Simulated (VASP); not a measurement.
A run of VASP 6.6.1 is set up as follows.

INCAR

```
PREC = Accurate
ENCUT = 500
EDIFF = 1E-6
ISMEAR = 0
SIGMA = 0.2
LREAL = F
LASPH = T
NELM = 200
ALGO = Normal
ISIF = 2
LWAVE = F
LCHARG = F
GGA = PE
NBANDS = 48
GGA_COMPAT = F
LMAXMIX = 6
```

KPOINTS

```
Automatic mesh
0
Gamma
  2 2 3
```

POSCAR

```
Cs3Pr
1.0
    9.3729506366      0.0000000000      0.0000000000
   -4.6864753183      8.1172133597      0.0000000000
    0.0000000000      0.0000000000      7.7127352022
Cs Pr
6 2
Direct
    0.1717802627      0.3435605254      0.2500000000
    0.6564394746      0.8282197373      0.2500000000
    0.1717802627      0.8282197373      0.2500000000
    0.8282197373      0.6564394746      0.7500000000
    0.3435605254      0.1717802627      0.7500000000
    0.8282197373      0.1717802627      0.7500000000
    0.3333333333      0.6666666667      0.7500000000
    0.6666666667      0.3333333333      0.2500000000
```

Potentials or basis: VASP PAW PBE potentials, release 64 (Cs_sv, Pr_3), 4f in core.

Command:

```console
$ cat potpaw_PBE.64/Cs_sv/POTCAR potpaw_PBE.64/Pr_3/POTCAR > POTCAR
$ mpirun -np 1 vasp_std > vasp.out
```

(1) What does it give for the largest force?

(2) Estimate the pressure.

(3) What does it give for the band gap on the k mesh?

Answers

(1) 0.037 eV/Å.

(2) 0.3 GPa.

(3) zero (bands 38 and 39 overlap by 0.23 eV).

Caveat: the k points lie up to 0.39 Å⁻¹ apart; spin-orbit coupling is left out, which moves the levels of the heavy elements; the 4f electrons are frozen in the core, so they carry no moment and show no levels.

Cost: the PBE single point behind this (8 atoms in its input) took 3.2 min on one MPI rank of Intel Xeon Platinum 8488C (Sapphire Rapids). The host was shared with other jobs.
